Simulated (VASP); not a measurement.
A run of VASP 6.6.1 is set up as follows.

POSCAR

```
CuI
1.0
    0.0000000000      3.0120429050      3.0120429050
    3.0120429050      0.0000000000      3.0120429050
    3.0120429050      3.0120429050      0.0000000000
Cu I
1 1
Direct
    0.2500000000      0.2500000000      0.2500000000
    0.0000000000      0.0000000000      0.0000000000
```

INCAR.step1

```
SYSTEM = CuI
PREC = Accurate
ENCUT = 520
EDIFF = 1E-5
ISMEAR = 0
SIGMA = 0.01
LREAL = .False.
LASPH = .True.
NELM = 100
ALGO = Normal
ISIF = 2
LWAVE = .True.
GGA = PE
NBANDS = 16
```

File INCAR.step2:

```
SYSTEM = CuI
PREC = Accurate
ENCUT = 520
EDIFF = 1E-7
ISMEAR = 0
SIGMA = 0.01
LREAL = .False.
LASPH = .True.
NELM = 100
ALGO = Normal
ISIF = 2
LWAVE = .False.
LCHARG = .True.
GGA = PE
LHFCALC = .True.
AEXX = 0.4
HFSCREEN = 0.1
PRECFOCK = Normal
LELF = .True.
LVHAR = .True.
ISTART = 1
NBANDS = 16
```

Contents of KPOINTS:

```
regular mesh
0
Gamma
  4 4 4
  0 0 0
```

Potentials or basis: VASP PAW PBE potentials, release 64 (Cu, I).

Launch:

```bash
$ cat potpaw_PBE.64/Cu/POTCAR potpaw_PBE.64/I/POTCAR > POTCAR
$ cp INCAR.step1 INCAR
$ mpirun -np 1 vasp_std > vasp.out
$ cp INCAR.step2 INCAR
$ mpirun -np 1 vasp_std > vasp.out
```

Predict the band gap on the k mesh.

4.06 eV.

Predict the pressure.

1.4 GPa.

Caveat: the k points lie up to 0.45 Å⁻¹ apart; the PAW data sets were made with another functional, which shifts forces and pressure a little; spin-orbit coupling is left out, which moves the levels of the heavy elements.

Cost: the VASP run behind this (2 atoms in its input) took 12 min of wall time on one MPI rank of Intel Xeon Platinum 8259CL (Skylake/Cascade Lake). The host was shared, so the time is rough.
